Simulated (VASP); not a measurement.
# C in VASP: notebook, part 2 of 2

VASP 6.6.1. Earlier steps stand in the parts before.

### 5 Single point, PBE+D3(BJ) (atoms displaced along a vibrational mode)

The input, INCAR:

```
SYSTEM = C
ALGO = Normal ; EDIFF = 1E-7
ENCUT = 520 ; GGA = PE
ISIF = 2 ; ISMEAR = 0
IVDW = 12 ; LASPH = .True.
LCHARG = .False. ; LREAL = .False.
LWAVE = .False. ; NBANDS = 11
NELM = 80 ; PREC = Accurate
SIGMA = 0.15
```

The input, KPOINTS:

```
k-points
0
Gamma
  21 21 12
  0 0 0
```

The input, POSCAR:

```
C
1.0
    2.4646600538      0.0000000000      0.0000000000
   -1.2323300269      2.1344582183      0.0000000000
    0.0000000000      0.0000000000      3.5719697732
C
2
Direct
    0.3171039146      0.6666666667      0.0000000000
    0.6828960854      0.3333333333      0.0000000000
```

Potentials or basis: VASP PAW PBE potentials, release 64 (C).

Started as:

```
cat potpaw_PBE.64/C/POTCAR > POTCAR
mpirun -np 1 vasp_std > vasp.out
```

OUTCAR:

```text
SYSTEM = C
   EDIFF = 1E-7
   ENCUT = 520
   GGA = PE
   ISIF = 2
   ISMEAR = 0
   IVDW = 12
   LASPH = .True.
   LREAL = .False.
   NELM = 80
   PREC = Accurate
 IVDW          = 12

 ion  position               nearest neighbor table
   1  0.317  0.667  0.000-   2 1.35   2 1.43   2 1.49
   2  0.683  0.333  0.000-   1 1.35   1 1.43   1 1.49

  LATTYP: Found a hexagonal cell.
 ALAT       =     2.4646600538
 C/A-ratio  =     1.4492748270

  Lattice vectors:

 A1 = (   2.4646600538,   0.0000000000,   0.0000000000)
 A2 = (  -1.2323300269,   2.1344582183,   0.0000000000)
 A3 = (   0.0000000000,   0.0000000000,   3.5719697732)

Analysis of symmetry for initial positions (statically):
=====================================================================
 Subroutine PRICEL returns:
 Original cell was already a primitive cell.

 Routine SETGRP: Setting up the symmetry group for a
 hexagonal supercell.

 Subroutine GETGRP returns: Found  4 space group operations
 (whereof  4 operations were pure point group operations)
 out of a pool of 24 trial point group operations.

The static configuration has the point symmetry C_2h.

Analysis of symmetry for dynamics (positions and initial velocities):
[... 172 lines left out ...]
      5       7.9982      0.00000
      6      10.9093      0.00000
      7      13.9766      0.00000
      8      15.8004      0.00000
      9      16.6681      0.00000
     10      26.3329      0.00000
     11      27.5969      0.00000
[... 309 lines left out ...]
 k-point    24 :       0.0000    0.3810    0.0000
  band No.  band energies     occupation
      1     -12.1059      2.00000
      2      -6.8077      2.00000
      3      -1.7745      2.00000
      4       0.9358      2.00000
      5       8.3674      0.00000
      6      11.2043      0.00000
      7      12.3346      0.00000
      8      18.3690      0.00000
      9      22.3391      0.00000
     10      23.2180      0.00000
     11      25.2660      0.00000

 [... further k-points ...]

------------------------ aborting loop because EDIFF is reached ----------------------------------------

 Edisp (eV)   -0.29009

 E8    (eV) :    -0.0815

  FORCE on cell =-STRESS in cart. coord.  units (eV):
  Direction    XX          YY          ZZ          XY          YZ          ZX
  --------------------------------------------------------------------------------------
  -------------------------------------------------------------------------------------
  Total       0.63839     0.47595    -0.01236     0.94194     0.00000     0.00000
  in kB      54.43058    40.58064    -1.05372    80.31201     0.00000     0.00000
  external pressure =       31.32 kB  Pullay stress =        0.00 kB

 VOLUME and BASIS-vectors are now :
 -----------------------------------------------------------------------------
  energy-cutoff  :      520.00
  volume of cell :       18.79
      direct lattice vectors                 reciprocal lattice vectors
     2.464660054  0.000000000  0.000000000     0.405735468  0.234251482  0.000000000
    -1.232330027  2.134458218  0.000000000     0.000000000  0.468502963  0.000000000
     0.000000000  0.000000000  3.571969773     0.000000000  0.000000000  0.279957576

 POSITION                                       TOTAL-FORCE (eV/Angst)
 -----------------------------------------------------------------------------------
     -0.04000      1.42297      0.00000         4.295019      0.416490      0.000000
      1.27233      0.71149      0.00000        -4.295019     -0.416490     -0.000000
 -----------------------------------------------------------------------------------
    total drift:                                0.000000     -0.000000     -0.000000

  FREE ENERGIE OF THE ION-ELECTRON SYSTEM (eV)
  ---------------------------------------------------
  free  energy   TOTEN  =       -18.5456319477 eV

  energy  without entropy=      -18.5451865817  energy(sigma->0) =      -18.54540926
```

OSZICAR:

```text
N       E                     dE             d eps       ncg     rms          rms(c)
DAV:   1     0.647798936995E+01    0.64780E+01   -0.43961E+03 34821   0.655E+02
DAV:   2    -0.188734415978E+02   -0.25351E+02   -0.24121E+02 44929   0.131E+02
DAV:   3    -0.195050100609E+02   -0.63157E+00   -0.62996E+00 43656   0.172E+01
DAV:   4    -0.195074372979E+02   -0.24272E-02   -0.24270E-02 39455   0.129E+00
DAV:   5    -0.195074478209E+02   -0.10523E-04   -0.10523E-04 42630   0.778E-02    0.642E+00
DAV:   6    -0.185560062012E+02    0.95144E+00   -0.75267E-01 38958   0.526E+00    0.373E+00
DAV:   7    -0.182508628220E+02    0.30514E+00   -0.89308E-01 39896   0.573E+00    0.106E+00
DAV:   8    -0.182558100284E+02   -0.49472E-02   -0.25027E-02 37540   0.102E+00    0.135E-01
DAV:   9    -0.182554291802E+02    0.38085E-03   -0.88824E-04 40665   0.194E-01    0.618E-02
DAV:  10    -0.182555325624E+02   -0.10338E-03   -0.17817E-04 37233   0.935E-02    0.271E-02
DAV:  11    -0.182555402152E+02   -0.76527E-05   -0.12353E-05 40127   0.229E-02    0.264E-03
DAV:  12    -0.182555406968E+02   -0.48167E-06   -0.11395E-06 38214   0.793E-03    0.148E-03
DAV:  13    -0.182555407375E+02   -0.40616E-07   -0.88717E-08 40084   0.197E-03
   1 F= -.18545632E+02 E0= -.18545409E+02  d E =-.445366E-03
```

stdout:

```text
POSCAR found type information on POSCAR C
 POSCAR found :  1 types and       2 ions
 scaLAPACK will be used
 LDA part: xc-table for (Slater+PW92), standard interpolation
 POSCAR, INCAR and KPOINTS ok, starting setup
 FFT: planning ... GRIDC
 FFT: planning ... GRID_SOFT
 FFT: planning ... GRID
 WAVECAR not read
 entering main loop
```

Wall time 3.2 min (1 thread of Intel Xeon Platinum 8259CL at 2.50GHz (Skylake/Cascade Lake), shared host); peak memory 0.35 GiB.

Results:

```yaml
Free_energy: -18.5456 eV
Pressure: 3.1 GPa
Largest_force: 4.315 eV/Å
Band_gap_on_the_k_mesh: zero (bands 4 and 5 overlap by 0.38 eV)
Dispersion_energy_per_atom: -0.145 eV
```

Forces in eV/Å, atoms in the order of the input:
```
C    4.295  0.416  0.000
C   -4.295 -0.416  0.000
```

Caveat: the cell differs from its parent crystal (atoms displaced along a vibrational mode); the stress differs along the axes, from -0 to 5 GPa; forces of over 1 eV/Å act on the atoms, so gaps and moduli don't describe the material at rest.

### 6 Single point, PBE+D3(BJ) (atoms displaced along several vibrational modes)

The input, INCAR:

```
  PREC = Accurate
  ENCUT = 520
  EDIFF = 1E-7
  ISMEAR = 0
  SIGMA = 0.15
  LREAL = False
  LASPH = True
  NELM = 100
  ALGO = Normal
  ISIF = 2
  LWAVE = False
  LCHARG = False
  GGA = PE
  IVDW = 12
  NBANDS = 11
```

The input, KPOINTS:

```
Automatic mesh
0
Gamma
  21 21 12
```

The input, POSCAR:

```
C
1.0
    2.4646600538      0.0000000000      0.0000000000
   -1.2323300269      2.1344582183      0.0000000000
    0.0000000000      0.0000000000      3.5719697732
C
2
Direct
    0.3252186240      0.6666666667     -0.0087626721
    0.6747813760      0.3333333333      0.0087626721
```

Potentials or basis: VASP PAW PBE potentials, release 64 (C).

Started as:

```
cat potpaw_PBE.64/C/POTCAR > POTCAR
mpirun -np 1 vasp_std > vasp.out
```

It took 5.4 min on 1 thread of Intel Xeon Platinum 8259CL at 2.50GHz (Skylake/Cascade Lake), shared host; peak memory 0.51 GiB.

It converged, with:

| Quantity | Value |
| --- | --- |
| Free energy | -18.6423 eV |
| Pressure | 0.9 GPa |
| Largest force | 2.384 eV/Å |
| Band gap on the k mesh | zero (bands 4 and 5 overlap by 0.39 eV) |
| Dispersion energy per atom | -0.145 eV |

Forces in eV/Å, atoms in the order of the input:
```
C    2.144  0.102  1.037
C   -2.144 -0.102 -1.037
```

Stress tensor (GPa, compression positive):
```
 1.81  3.94 -1.14
 3.94  1.48 -0.05
-1.14 -0.05 -0.62
```

Levels at points of the mesh, in eV from the Fermi level:
| k point | band 1 | band 2 | band 3 | band 4 | band 5 | band 6 | band 7 | band 8 | band 9 |
| --- | --- | --- | --- | --- | --- | --- | --- | --- | --- |
| (0.00, 0.00, 0.00) | -19.59 | -6.85 | -3.58 | -2.38 | 3.77 | 7.53 | 9.09 | 11.65 | 12.43 |
| (0.00, 0.00, 0.50) | -19.41 | -8.28 | -3.56 | -2.36 | 7.59 | 9.15 | 9.20 | 11.09 | 12.70 |

Caveat: the cell differs from its parent crystal (atoms displaced along several vibrational modes); forces of over 1 eV/Å act on the atoms, so gaps and moduli don't describe the material at rest.

### 7 The runs side by side

| cell | gap on the mesh (eV) | pressure (GPa) | largest force (eV/Å) |
| --- | --- | --- | --- |
| as given, atomic positions A | none | 0.2 | 1.05 |
| as given, atomic positions B | none | 6.5 | 6.52 |
| as given, atomic positions C | none | 1.1 | 2.16 |
| as given, atomic positions D | none | 3.1 | 4.32 |
| as given, atomic positions E | none | 0.9 | 2.38 |

Alike in all rows: task single point; level PBE+D3(BJ); potentials or basis VASP PAW PBE potentials, release 64 (C); no spin polarisation; k mesh 21 × 21 × 12; cutoff (eV) 520; smearing gaussian 0.15 eV.

Caveats: forces of over 1 eV/Å act on the atoms, so gaps and moduli don't describe the material at rest; the stress differs along the axes, from -0 to 11 GPa (at least some runs); the stress differs along the axes, from -0 to 5 GPa (at least some runs).

Absolute energies hang on the potentials; compare differences alone.
